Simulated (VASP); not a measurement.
# WS2 (g.pb) in VASP: single point with PBEsol+D3(BJ)

Aim: the single point of WS2 (g.pb) with PBEsol+D3(BJ).

Everything below comes from runs of VASP 6.6.1. Logs are shortened: lines on timing, memory, paths and dates and some standing lists are left out, and cuts for length are marked.

### 1 The cell of the first run

The cell holds a slab with vacuum, 3 atoms: a = 3.124 Å, b = 3.124 Å, c = 25.070 Å, α = 90.00°, β = 90.00°, γ = 120.00°.

### 2 Single point, PBEsol+D3(BJ)

INCAR reads:

```
SYSTEM = WS2
PREC = Accurate
ENCUT = 400
EDIFF = 1E-6
ISMEAR = 0
SIGMA = 0.04
LREAL = .False.
LASPH = .True.
NELM = 120
ALGO = Normal
ISIF = 2
LWAVE = .False.
LCHARG = .False.
LDIPOL = .True.
IDIPOL = 3
DIPOL = 0.5 0.5 0.615
GGA = PS
IVDW = 12
NBANDS = 20
GGA_COMPAT = .False.
NELMDL = -8
```

KPOINTS reads:

```
Automatic mesh
0
Gamma
  12 12 1
  0 0 0
```

POSCAR reads:

```
WS2
1.0
    3.1238470844      0.0000000000      0.0000000000
   -1.5619235422      2.7053309326      0.0000000000
    0.0000000000      0.0000000000     25.0698156247
S W
2 1
Direct
    0.6666666667      0.3333333333      0.5495858480
    0.6666666667      0.3333333333      0.6782877105
    0.3333333333      0.6666666667      0.6162502951
```

Potentials or basis: VASP PAW PBE potentials, release 64 (S, W_sv).

On the command line:

```sh
$ cat potpaw_PBE.64/S/POTCAR potpaw_PBE.64/W_sv/POTCAR > POTCAR
$ mpirun -np 1 vasp_std > vasp.out
```

OUTCAR:

```text
SYSTEM = WS2
   PREC = Accurate
   ENCUT = 400
   EDIFF = 1E-6
   ISMEAR = 0
   LREAL = .False.
   LASPH = .True.
   NELM = 120
   ISIF = 2
   GGA = PS
   IVDW = 12
   NELMDL = -8
 IVDW          = 12

 ion  position               nearest neighbor table
   1  0.667  0.333  0.550-   3 2.46   3 2.46   3 2.46
   2  0.667  0.333  0.678-   3 2.38   3 2.38   3 2.38
   3  0.333  0.667  0.616-   2 2.38   2 2.38   2 2.38   1 2.46   1 2.46   1 2.46

  LATTYP: Found a hexagonal cell.
 ALAT       =     3.1238470844
 C/A-ratio  =     8.0253017985

  Lattice vectors:

 A1 = (   3.1238470844,   0.0000000000,   0.0000000000)
 A2 = (  -1.5619235422,   2.7053309326,   0.0000000000)
 A3 = (   0.0000000000,   0.0000000000,  25.0698156247)

Analysis of symmetry for initial positions (statically):
=====================================================================
 Subroutine PRICEL returns:
 Original cell was already a primitive cell.

 Routine SETGRP: Setting up the symmetry group for a
 hexagonal supercell.

 Subroutine GETGRP returns: Found  6 space group operations
 (whereof  6 operations were pure point group operations)
 out of a pool of 24 trial point group operations.

The static configuration has the point symmetry C_3v.

Analysis of symmetry for dynamics (positions and initial velocities):
=====================================================================
 Subroutine PRICEL returns:
 Original cell was already a primitive cell.

 Routine SETGRP: Setting up the symmetry group for a
 hexagonal supercell.

 Subroutine GETGRP returns: Found  6 space group operations
 (whereof  6 operations were pure point group operations)
 out of a pool of 24 trial point group operations.

The dynamic configuration has the point symmetry C_3v.

 Subroutine INISYM returns: Found  6 space group operations
 (whereof  6 operations are pure point group operations),
 and found     1 'primitive' translations

----------------------------------------------------------------------------------------

                                     Primitive cell

  volume of cell :     211.8660

  direct lattice vectors                    reciprocal lattice vectors
     3.123847084  0.000000000  0.000000000     0.320118102  0.184820272  0.000000000
    -1.561923542  2.705330933  0.000000000     0.000000000  0.369640545  0.000000000
     0.000000000  0.000000000 25.069815625     0.000000000  0.000000000  0.039888606

  length of vectors
[... 82 lines left out ...]
   IBRION =     -1    ionic relax: 0-MD 1-quasi-New 2-CG
   NFREE  =      0    steps in history (QN), initial steepest desc. (CG)
   ISIF   =      2    stress and relaxation
   ISYM   =      2    0-nonsym 1-usesym 2-fastsym
   POTIM  = 0.5000    time-step for ionic-motion
   TEBEG  =    0.0;   TEEND  =   0.0 temperature during run
   PSTRESS=    0.0 pullay stress
   NELECT =      26.0000    total number of electrons
   NUPDOWN=      -1.0000    fix difference up-down
   EMIN   =  10.00;   EMAX   =-10.00  energy-range for DOS
   EFERMI =   0.00;   METHOD = LEGACY
   ISMEAR =     0;   SIGMA  =   0.04  broadening in eV -4-tet -1-fermi 0-gaus
   EFERMI_NEDOS =   21; number of points for ismear=-14 and -15
   IALGO  =     38    algorithm
   IMIX   =      4    mixing-type and parameters
     AMIX     =   0.40;   BMIX     =  1.00
     AMIX_MAG =   1.60;   BMIX_MAG =  1.00
  volume/ion in A,a.u.               =      70.62       476.58
  Fermi-wavevector in a.u.,A,eV,Ry     =   0.813540  1.537367  9.004977  0.661847
  Thomas-Fermi vector in A             =   1.923284
   LORBIT       =      0    0 simple, 1 ext, 2 COOP (PROOUT), +10 PAW based schemes
   GGA     = PS    functional components
   LHFCALC =     F    Hartree Fock is set to
   AEXX    =    0.0000 exact exchange contribution
   IVDW    =    12    specifies the selected vdW correction
   LEPSILON=     F    determine dielectric tensor
   LRPA    =     F    only Hartree local field effects (RPA)
 non-spin polarized calculation
 Gauss-broadening in eV      SIGMA  =   0.04
  energy-cutoff  :      400.00
  volume of cell :      211.87
 maximum number of plane-waves:      3875
   NGX = 11   NGY = 11   NGZ = 81

 dipolmoment           0.000000      0.000000     -0.004597 electrons x Angstroem

 number of electron      26.0000001 magnetization

 dipolmoment           0.000000      0.000000      0.002255 electrons x Angstroem

 Free energy of the ion-electron system (eV)
  ---------------------------------------------------
  ext. energy  EPLUGINS =         0.00000000
  ---------------------------------------------------
  free energy    TOTEN  =       -25.16236135 eV

  energy without entropy =      -25.16236135  energy(sigma->0) =      -25.16236135

 E-fermi :  -2.1118     XC(G=0):  -3.1762

 val. band max:       -2.5270374838   @ k =   0.3333   0.3333   0.0000
 cond. band min:      -0.7206739186   @ k =   0.1667   0.1667   0.0000
 fundamental gap:      1.8063635653
 Fermi energy:        -2.1117872260

 k-point     1 :       0.0000    0.0000    0.0000
  band No.  band energies     occupation
      1     -76.4581      2.00000
      2     -40.7357      2.00000
      3     -40.5066      2.00000
      4     -40.5066      2.00000
      5     -17.3572      2.00000
      6     -15.8052      2.00000
[... 426 lines left out ...]
     19       4.7361      0.00000
     20       6.8159      0.00000

------------------------ aborting loop because EDIFF is reached ----------------------------------------

 vacuum level on the upper side and lower side of the slab       (xc-potential included)         0.016        -0.031

 Edisp (eV)   -0.75239

 E8    (eV) :    -0.5071

  FORCE on cell =-STRESS in cart. coord.  units (eV):
  Direction    XX          YY          ZZ          XY          YZ          ZX
  --------------------------------------------------------------------------------------
  -------------------------------------------------------------------------------------
  Total      -0.76560    -0.76560    -2.44621     0.00000     0.00000     0.00000
  in kB      -5.78964    -5.78964   -18.49880     0.00000     0.00000     0.00000
  external pressure =      -10.03 kB  Pullay stress =        0.00 kB

 VOLUME and BASIS-vectors are now :
 -----------------------------------------------------------------------------
  energy-cutoff  :      400.00
  volume of cell :      211.87
      direct lattice vectors                 reciprocal lattice vectors
     3.123847084  0.000000000  0.000000000     0.320118102  0.184820272  0.000000000
    -1.561923542  2.705330933  0.000000000     0.000000000  0.369640545  0.000000000
     0.000000000  0.000000000 25.069815625     0.000000000  0.000000000  0.039888606

 POSITION                                       TOTAL-FORCE (eV/Angst)
 -----------------------------------------------------------------------------------
      1.56192      0.90178     13.77802         0.000000     -0.000000      1.619871
      1.56192      0.90178     17.00455        -0.000000      0.000000      0.185657
     -0.00000      1.80355     15.44928         0.000000     -0.000000     -1.805527
 -----------------------------------------------------------------------------------
    total drift:                                0.000001     -0.000000      0.000206

  FREE ENERGIE OF THE ION-ELECTRON SYSTEM (eV)
  ---------------------------------------------------
  free  energy   TOTEN  =       -25.9147487488 eV

  energy  without entropy=      -25.9147487488  energy(sigma->0) =      -25.91474875

 vacuum level on the upper side and lower side of the slab         3.131         3.083
```

OSZICAR:

```text
N       E                     dE             d eps       ncg     rms          rms(c)
DAV:   1     0.162910073171E+03    0.16291E+03   -0.12181E+04   912   0.838E+02
DAV:   2    -0.123942806812E+02   -0.17530E+03   -0.17056E+03  1048   0.219E+02
DAV:   3    -0.262520897477E+02   -0.13858E+02   -0.13788E+02  1056   0.621E+01
[... 18 lines left out ...]
DAV:  22    -0.251623397965E+02   -0.25453E-04   -0.10029E-06   824   0.312E-03    0.134E-03
DAV:  23    -0.251623495508E+02   -0.97544E-05   -0.14370E-07   740   0.139E-03    0.117E-03
DAV:  24    -0.251623582634E+02   -0.87126E-05   -0.25775E-07   712   0.123E-03    0.552E-04
DAV:  25    -0.251623603571E+02   -0.20936E-05   -0.38585E-08   668   0.720E-04    0.386E-04
DAV:  26    -0.251623613472E+02   -0.99014E-06   -0.26804E-08   600   0.462E-04
   1 F= -.25914749E+02 E0= -.25914749E+02  d E =-.492068E-50
```

stdout:

```text
POSCAR found type information on POSCAR S W
 POSCAR found :  2 types and       3 ions
 scaLAPACK will be used
 -----------------------------------------------------------------------------
|                                                                             |
|                                                                             |
|     You enforced a specific xc type in the INCAR file but a different       |
|     I HOPE YOU KNOW WHAT YOU ARE DOING!                                     |
|                                                                             |
 -----------------------------------------------------------------------------

 LDA part: xc-table for (Slater+PW92), standard interpolation
 POSCAR, INCAR and KPOINTS ok, starting setup
 FFT: planning ... GRIDC
 FFT: planning ... GRID_SOFT
 FFT: planning ... GRID
 WAVECAR not read
 entering main loop
```

It took 37 s on 1 thread of Intel Xeon 6975P-C (Granite Rapids), shared host; peak memory 0.25 GiB.

Results:

- Free energy: -25.9147 eV
- Largest force: 1.806 eV/Å
- Band gap on the k mesh: 1.81 eV, indirect (least direct gap 2.14 eV)
- Dispersion energy per atom: -0.251 eV

Forces in eV/Å, atoms in the order of the input:
```
S    0.000  0.000  1.620
S    0.000  0.000  0.186
W    0.000  0.000 -1.806
```

Caveat: the PAW data sets were made with another functional, which shifts forces and pressure a little; spin-orbit coupling is left out, which moves the levels of the heavy elements.
